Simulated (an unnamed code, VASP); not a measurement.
# SiC: VASP beside the unnamed code

```xyz
2
Lattice="0.0000 2.2817 2.2817 2.2817 0.0000 2.2817 2.2817 2.2817 0.0000" Properties=species:S:1:pos:R:3 pbc="T T T"
Si    0.0000    0.0000    0.0000
C     1.1409    1.1409    1.1409
```

Change from the starting cell: hydrostatic strain +4.8%.

Alike in both runs: task single point; functional HSE06; k mesh 8 × 8 × 8; no spin polarisation.

|  | VASP | unnamed code |
| --- | --- | --- |
| version | VASP 6.6.1 | unnamed code |
| potentials or method | VASP PAW PBE potentials, release 64 (Si, C) | plane waves, PAW |
| plane-wave cutoff (eV) | 520 | 420 |
| occupations | gaussian, width 0.01 eV | fixed |
| valence electrons in the cell | 8 | 8 |

The unnamed code gave:

- gap on the k mesh at the Fermi level (eV): 2.29
- pressure (GPa): -25.4

Question: Which values does VASP return?

Answer: gap on the k mesh at the Fermi level (eV): 2.30; pressure (GPa): -25.6.

The unnamed code's warnings: stress exchange threshold loose, stress scf threshold loose.
